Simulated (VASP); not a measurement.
# Mo16S31 (a cell with a defect) in VASP: further runs

The runs below take Mo16S31 (a cell with a defect) through single point, with PBE.

Program: VASP 6.6.1. These are calculated values, not measurements. Logs are shortened: lines on timing, memory, paths and dates and some standing lists are left out, and cuts for length are marked.

## (1) The cell of the first run

The cell holds a defect, 47 atoms: a = 6.320 Å, b = 10.947 Å, c = 12.435 Å, α = 94.21°, β = 97.30°, γ = 90.00°.

## (2) Single point, PBE, collinear spin, zero start

INCAR

```
PREC     = Accurate       # precision mode
ENCUT    = 520            # plane-wave cutoff, eV
EDIFF    = 1E-7           # SCF threshold, eV
ISMEAR   = 0              # smearing method
SIGMA    = 0.05           # smearing width, eV
LREAL    = Auto         
LASPH    = True           # aspherical terms in the spheres
NELM     = 150            # most SCF steps
ALGO     = Normal         # electronic algorithm
ISIF     = 2              # what is computed and relaxed
LWAVE    = False          # write WAVECAR
LCHARG   = True           # write CHGCAR
ISPIN    = 2              # spin polarisation
MAGMOM   = 0 0 0 0 0 0 0 0 0 0 0 0 0 0 0 0 0 0 0 0 0 0 0 0 0 0 0 0 0 0 0 0 0 0 0 0 0 0 0 0 0 0 0 0 0 0 0 # initial moments
LORBIT   = 11             # projections on sites
LMAXMIX  = 4              # l up to which the mixer works
GGA      = PE             # functional
LELF     = True           # ELF
LVHAR    = True         
NBANDS   = 238            # bands
LUSENCCL = False
```

KPOINTS

```
regular mesh
0
Gamma
  2 1 1
```

POSCAR

```
Mo16S31
1.0
    6.3200000000     -0.0000010000      0.0000000000
    0.0000000000     10.9465600000      0.0000000000
   -1.5800000000     -0.9122130000     12.3000000000
Mo S
16 31
Direct
    0.0004049198      0.0000912962     -0.0001452661
    0.5005047137      0.0001026965      0.0005468627
    0.2504031057      0.2501023867      0.0005460894
    0.3708997047      0.1224907228      0.5017746979
    0.7506771306      0.2500950283      0.0005216760
    0.8804702448      0.1225352234      0.5017118338
    0.5006165770      0.5002655125      0.0008385671
    0.6242167984      0.3729262167      0.4954480046
    0.0005545697      0.5002355077      0.0008476687
    0.1245217575      0.3710366666      0.4972016303
    0.7506265328      0.7503485585      0.0007720894
    0.8742578787      0.6248109357      0.4962459454
    0.2504755039      0.7503589081      0.0007357699
    0.3741379152      0.6247722093      0.4961920297
    0.1256062649      0.8796213978      0.5021708053
    0.6255636072      0.8780548468      0.5013395019
    0.5933203092      0.0306923456      0.3740375834
    0.3375833843      0.2728300292      0.3707259361
    0.4684141290      0.1562954281      0.8732978935
    0.8479754699      0.2728281526      0.3705109855
    0.9686246961      0.1564655701      0.8729112647
    0.5921719464      0.5307563399      0.3682377574
    0.7185761780      0.4064907804      0.8734095367
    0.0923854086      0.5285386400      0.3697220577
    0.2185668216      0.4064449040      0.8734233135
    0.8468128243      0.7890785597      0.3735605303
    0.9685091263      0.6561869618      0.8734629794
    0.3398372274      0.7890524702      0.3735941126
    0.4685970024      0.6562099048      0.8734754263
    0.2188385166      0.9061447370      0.8729964094
    0.7181636441      0.9060462954      0.8730761760
    0.1573880105      0.0530095401      0.6291260979
    0.6576494909      0.0563013843      0.6288560797
    0.4090900986      0.3007751995      0.6249934296
    0.5326144373      0.1774306753      0.1278359231
    0.9041679266      0.3007195085      0.6249974996
    0.0325336632      0.1767278083      0.1276635108
    0.6559800838      0.5507397736      0.6229118303
    0.7825307490      0.4271689062      0.1279526042
    0.1559914210      0.5510579736      0.6225448821
    0.2825978531      0.4272188439      0.1279420057
    0.9099156285      0.8008569433      0.6267541297
    0.0326153169      0.6777620750      0.1282072388
    0.4041211878      0.8010281560      0.6266445145
    0.5325075429      0.6778096061      0.1281070741
    0.2817336949      0.9281494424      0.1279480541
    0.7833311058      0.9281344112      0.1280146351
```

Potentials or basis: VASP PAW PBE potentials, release 64 (Mo_sv, S).

Command:

```sh
$ cat potpaw_PBE.64/Mo_sv/POTCAR potpaw_PBE.64/S/POTCAR > POTCAR
$ mpirun -np 1 vasp_std > vasp.out
```

OUTCAR:

```text
PREC = Accurate
   ENCUT = 520
   EDIFF = 1E-7
   ISMEAR = 0
   LREAL = Auto
   LASPH = True
   NELM = 150
   ISIF = 2
   ISPIN = 2
   LORBIT = 11
   GGA = PE

 ion  position               nearest neighbor table
   1  0.000  0.000  1.000-  30 2.40  37 2.40  31 2.40  21 2.40  47 2.40  46 2.40  13 3.16  11 3.16
                             3 3.16   5 3.16   2 3.16   2 3.16
   2  0.501  0.000  0.001-  31 2.40  46 2.40  35 2.40  19 2.40  30 2.41  47 2.41  13 3.16  11 3.16
                             1 3.16   3 3.16   1 3.16   5 3.16
   3  0.250  0.250  0.001-  19 2.40  41 2.40  37 2.40  21 2.40  25 2.41  35 2.41   5 3.16   1 3.16
                             2 3.16   9 3.16   7 3.16   5 3.16
   4  0.371  0.122  0.502-  32 2.37  34 2.38  18 2.39  33 2.40  17 2.42  15 3.08   6 3.10  16 3.12
                            10 3.14   8 3.19   6 3.22
   5  0.751  0.250  0.001-  39 2.40  35 2.40  21 2.40  19 2.40  23 2.41  37 2.41   3 3.16   1 3.16
                             9 3.16   2 3.16   3 3.16   7 3.16
   6  0.880  0.123  0.502-  32 2.37  36 2.38  20 2.39  33 2.40  17 2.42  15 3.08   4 3.10  16 3.12
                            10 3.13   8 3.18   4 3.22
   7  0.501  0.500  0.001-  41 2.40  23 2.40  29 2.40  39 2.40  25 2.41  45 2.41   9 3.16   9 3.16
                            11 3.16  13 3.16   3 3.16   5 3.16
   8  0.624  0.373  0.495-  38 2.41  34 2.41  36 2.41  22 2.42  20 2.43  18 2.43  10 3.16  10 3.16
                            12 3.18  14 3.18   6 3.18   4 3.19
   9  0.001  0.500  0.001-  39 2.40  25 2.40  27 2.40  41 2.40  23 2.40  43 2.41   7 3.16   7 3.16
[... 44 lines left out ...]
  46  0.282  0.928  0.128-   2 2.40   1 2.40  13 2.41
  47  0.783  0.928  0.128-   1 2.40   2 2.41  11 2.41

  LATTYP: Found a triclinic cell.
 ALAT       =     6.3200000000
 B/A-ratio  =     2.6212664305
 C/A-ratio  =     3.3720970169
 COS(alpha) =     0.0428731459
 COS(beta)  =     0.6672406636
 COS(gamma) =     0.6676162341

  Lattice vectors:

 A1 = (   6.3200000000,  -0.0000010000,   0.0000000000)
 A2 = (  11.0600000000,  -0.9122150000,  12.3000000000)
 A3 = (  14.2200000000, -10.0343490000, -12.3000000000)

Analysis of symmetry for initial positions (statically):
=====================================================================
 Subroutine PRICEL returns:
 Original cell was already a primitive cell.

 Routine SETGRP: Setting up the symmetry group for a
 triclinic supercell.

 Subroutine GETGRP returns: Found  1 space group operations
 (whereof  1 operations were pure point group operations)
 out of a pool of  2 trial point group operations.

The static configuration has the point symmetry C_1 .

Analysis of symmetry for dynamics (positions and initial velocities):
=====================================================================
 Subroutine PRICEL returns:
 Original cell was already a primitive cell.

 Routine SETGRP: Setting up the symmetry group for a
 triclinic supercell.

 Subroutine GETGRP returns: Found  1 space group operations
 (whereof  1 operations were pure point group operations)
 out of a pool of  2 trial point group operations.

The dynamic configuration has the point symmetry C_1 .

Analysis of structural, dynamic, and magnetic symmetry:
=====================================================================
 Subroutine PRICEL returns:
 Original cell was already a primitive cell.

 Routine SETGRP: Setting up the symmetry group for a
 triclinic supercell.

 Subroutine GETGRP returns: Found  1 space group operations
 (whereof  1 operations were pure point group operations)
 out of a pool of  2 trial point group operations.

The overall configuration has the point symmetry C_1 .

 Subroutine INISYM returns: Found  1 space group operations
 (whereof  1 operations are pure point group operations),
 and found     1 'primitive' translations

----------------------------------------------------------------------------------------

                                     Primitive cell

  volume of cell :     850.9418

  direct lattice vectors                    reciprocal lattice vectors
[... 152 lines left out ...]
   ENCUT  =  520.0 eV  38.22 Ry    6.18 a.u.  11.75 20.35 23.12*2*pi/ulx,y,z
   NELM   =    150;   NELMIN=  2; NELMDL= -5     # of ELM steps
   EDIFF  = 0.1E-06   stopping-criterion for ELM
   LREAL  =      T    real-space projection
   EDIFFG = 0.1E-05   stopping-criterion for IOM
   NSW    =      0    number of steps for IOM
   IBRION =     -1    ionic relax: 0-MD 1-quasi-New 2-CG
   NFREE  =      0    steps in history (QN), initial steepest desc. (CG)
   ISIF   =      2    stress and relaxation
   ISYM   =      2    0-nonsym 1-usesym 2-fastsym
   POTIM  = 0.5000    time-step for ionic-motion
   TEBEG  =    0.0;   TEEND  =   0.0 temperature during run
   PSTRESS=    0.0 pullay stress
   NELECT =     410.0000    total number of electrons
   NUPDOWN=      -1.0000    fix difference up-down
   EMIN   =  10.00;   EMAX   =-10.00  energy-range for DOS
   EFERMI =   0.00;   METHOD = LEGACY
   ISMEAR =     0;   SIGMA  =   0.05  broadening in eV -4-tet -1-fermi 0-gaus
   EFERMI_NEDOS =   21; number of points for ismear=-14 and -15
   IALGO  =     38    algorithm
   IMIX   =      4    mixing-type and parameters
     AMIX     =   0.40;   BMIX     =  1.00
     AMIX_MAG =   1.60;   BMIX_MAG =  1.00
  volume/ion in A,a.u.               =      18.11       122.18
  Fermi-wavevector in a.u.,A,eV,Ry     =   1.283422  2.425316 22.411138  1.647172
  Thomas-Fermi vector in A             =   2.415676
   LORBIT       =     11    0 simple, 1 ext, 2 COOP (PROOUT), +10 PAW based schemes
   GGA     = PE    functional components
   LHFCALC =     F    Hartree Fock is set to
   AEXX    =    0.0000 exact exchange contribution
   IVDW    =     0    specifies the selected vdW correction
   LEPSILON=     F    determine dielectric tensor
   LRPA    =     F    only Hartree local field effects (RPA)
 spin polarized calculation
 Gauss-broadening in eV      SIGMA  =   0.05
  energy-cutoff  :      520.00
  volume of cell :      850.94
 maximum number of plane-waves:     22901
 NGX is ok and might be reduce to    48

 number of electron     409.9999998 magnetization      -0.0000000

 number of electron     409.9999998 magnetization       0.0000000

 Free energy of the ion-electron system (eV)
  ---------------------------------------------------
  ext. energy  EPLUGINS =         0.00000000
  ---------------------------------------------------
  free energy    TOTEN  =      -341.61222749 eV

  energy without entropy =     -341.61222749  energy(sigma->0) =     -341.61222749

 E-fermi :   7.5745     XC(G=0): -10.7409

 val. band max:        7.3592299841   @ k =   0.0000   0.0000   0.0000
 cond. band min:       7.7891883074   @ k =   0.5000   0.0000   0.0000
 fundamental gap:      0.4299583233
 Fermi energy:         7.5744979388

 spin component 1

 k-point     1 :       0.0000    0.0000    0.0000
  band No.  band energies     occupation
      1     -54.1756      1.00000
      2     -54.1418      1.00000
      3     -54.1345      1.00000
      4     -54.1171      1.00000
      5     -54.1145      1.00000
      6     -54.1132      1.00000
[... 429 lines left out ...]
    216       8.7432      0.00000
    217       8.7888      0.00000
 Fermi energy:         7.5744979388

 spin component 2

 k-point     1 :       0.0000    0.0000    0.0000
  band No.  band energies     occupation
      1     -54.1756      1.00000
      2     -54.1418      1.00000
      3     -54.1345      1.00000
      4     -54.1171      1.00000
      5     -54.1145      1.00000
      6     -54.1132      1.00000
[... 429 lines left out ...]
    216       8.7432      0.00000
    217       8.7888      0.00000
 [bands above 217 left out]

------------------------ aborting loop because EDIFF is reached ----------------------------------------

  FORCE on cell =-STRESS in cart. coord.  units (eV):
  Direction    XX          YY          ZZ          XY          YZ          ZX
  --------------------------------------------------------------------------------------
  -------------------------------------------------------------------------------------
  Total        5.8374636     10.8967595     14.4212130     -0.0162155     -0.0665094     -0.2722280
  in kB       10.9909421     20.5167278     27.1526689     -0.0305310     -0.1252258     -0.5125585
  external PRESSURE =      19.5534462 kB  Pullay stress =       0.0000000 kB

 VOLUME and BASIS-vectors are now :
 -----------------------------------------------------------------------------
  energy-cutoff  :      520.00
  volume of cell :      850.94
      direct lattice vectors                 reciprocal lattice vectors
     6.320000000 -0.000001000  0.000000000     0.158227848 -0.000000000  0.020325203
     0.000000000 10.946560000  0.000000000     0.000000014  0.091352900  0.006775067
    -1.580000000 -0.912213000 12.300000000    -0.000000000  0.000000000  0.081300813

 POSITION                                       TOTAL-FORCE (eV/Angst)
 -----------------------------------------------------------------------------------
     -1.57721     -0.91108     12.29821         0.001134      0.003556      0.002892
      3.16233      0.00062      0.00673         0.000022      0.003644      0.001221
      1.58168      2.73726      0.00672        -0.000624      0.003920     -0.006924
      1.55128      0.88313      6.17183        -0.009190      0.018324      0.036966
      4.74346      2.73720      0.00642        -0.001075      0.003725     -0.006420
      4.77187      0.88367      6.17106        -0.015155      0.021215      0.022625
[... 39 lines left out ...]
      1.57840     10.04333      1.57376        -0.001440      0.000025     -0.013132
      4.74839     10.04310      1.57458         0.000962     -0.001466     -0.018510
 -----------------------------------------------------------------------------------
    total drift:                               -0.003118      0.004809      0.004100

  FREE ENERGIE OF THE ION-ELECTRON SYSTEM (eV)
  ---------------------------------------------------
  free  energy   TOTEN  =      -341.6122274878 eV

  energy  without entropy=     -341.6122274875  energy(sigma->0) =     -341.61222749

 total charge

# of ion       s       p       d       tot
------------------------------------------
    1        2.290   6.224   3.954  12.468
    2        2.289   6.223   3.951  12.463
    3        2.289   6.223   3.952  12.465
    4        2.288   6.203   3.917  12.408
    5        2.289   6.223   3.952  12.464
    6        2.288   6.203   3.917  12.408
[... 39 lines left out ...]
   46        1.365   2.342   0.000   3.707
   47        1.365   2.342   0.000   3.707
--------------------------------------------------
tot         78.926 172.033  63.086 314.045

 magnetization (x)

# of ion       s       p       d       tot
------------------------------------------
    1       -0.000  -0.000  -0.000  -0.000
    2       -0.000  -0.000  -0.000  -0.000
    3       -0.000  -0.000  -0.000  -0.000
    4       -0.000  -0.000  -0.000  -0.000
    5       -0.000  -0.000  -0.000  -0.000
    6       -0.000  -0.000  -0.000  -0.000
[... 39 lines left out ...]
   46        0.000   0.000   0.000   0.000
   47        0.000   0.000   0.000   0.000
--------------------------------------------------
tot          0.000   0.000  -0.000   0.000
```

Wall time 4.5 min (1 × NVIDIA H100 80GB with 1 thread of AMD EPYC 7R13 (Zen 3), shared host); peak memory 2 GiB.

Results:

```
Free energy                                           : -341.6122 eV
Pressure                                              : 2.0 GPa
Largest force                                         : 0.050 eV/Å
Band gap on the k mesh                                : 0.43 eV
Net moment                                            : 0.00 μB per cell
Valence electrons inside the program's atomic spheres : Mo 12.47, 12.46, 12.41, 12.43, 12.44, 12.42 (each value once); S 3.71, 3.70, 3.72 (each value once)
```

Forces in eV/Å, atoms in the order of the input:
```
Mo   0.001  0.004  0.003
Mo   0.000  0.004  0.001
Mo  -0.001  0.004 -0.007
Mo  -0.009  0.018  0.037
Mo  -0.001  0.004 -0.006
Mo  -0.015  0.021  0.023
Mo  -0.002  0.000 -0.003
Mo  -0.009 -0.015  0.008
Mo   0.001  0.003 -0.002
Mo  -0.003  0.007  0.019
Mo  -0.001  0.001  0.002
Mo  -0.006 -0.011  0.004
Mo   0.000  0.001 -0.002
Mo   0.011  0.004  0.015
Mo   0.010 -0.044  0.022
Mo  -0.020 -0.012  0.017
S    0.011 -0.004 -0.015
S    0.007  0.013 -0.017
S    0.000 -0.003  0.012
S   -0.009  0.011  0.005
S    0.001 -0.003  0.021
S   -0.006  0.007  0.002
S   -0.003 -0.005  0.020
S    0.000  0.018  0.018
S    0.001 -0.003  0.015
S   -0.006 -0.004  0.008
S    0.000  0.000  0.021
S    0.011  0.006  0.001
S    0.000  0.002  0.019
S   -0.001 -0.001  0.015
S   -0.001 -0.001  0.014
S    0.011  0.011 -0.005
S    0.006 -0.018 -0.018
S    0.011 -0.013 -0.018
S    0.001 -0.005 -0.016
S    0.003 -0.011 -0.022
S    0.002 -0.005 -0.011
S    0.003  0.008 -0.027
S    0.001  0.000 -0.015
S   -0.002  0.003 -0.027
S    0.000  0.001 -0.010
S    0.004  0.012 -0.018
S    0.000  0.003 -0.011
S    0.000 -0.009 -0.025
S    0.000  0.000 -0.013
S   -0.001  0.000 -0.013
S    0.001 -0.001 -0.019
```

Levels at points of the mesh, in eV from the valence-band top:
Spin up:
| k point | band 201 | band 202 | band 203 | band 204 | band 205 | band 206 | band 207 | band 208 | band 209 | band 210 |
| --- | --- | --- | --- | --- | --- | --- | --- | --- | --- | --- |
| (0.00, 0.00, 0.00) | -1.15 | -1.15 | -1.10 | -0.47 | 0.00 | 0.46 | 0.75 | 1.26 | 1.32 | 1.37 |
| (0.50, 0.00, 0.00) | -0.96 | -0.81 | -0.79 | -0.78 | -0.71 | 0.43 | 0.69 | 1.07 | 1.10 | 1.16 |
Spin down:
| k point | band 203 | band 204 | band 205 | band 206 | band 207 | band 208 |
| --- | --- | --- | --- | --- | --- | --- |
| (0.00, 0.00, 0.00) | -1.10 | -0.47 | 0.00 | 0.46 | 0.75 | 1.26 |
| (0.50, 0.00, 0.00) | -0.79 | -0.78 | -0.71 | 0.43 | 0.69 | 1.07 |

Caveat: the k points lie up to 0.58 Å⁻¹ apart.

(Part 1 of 3 ends here.)
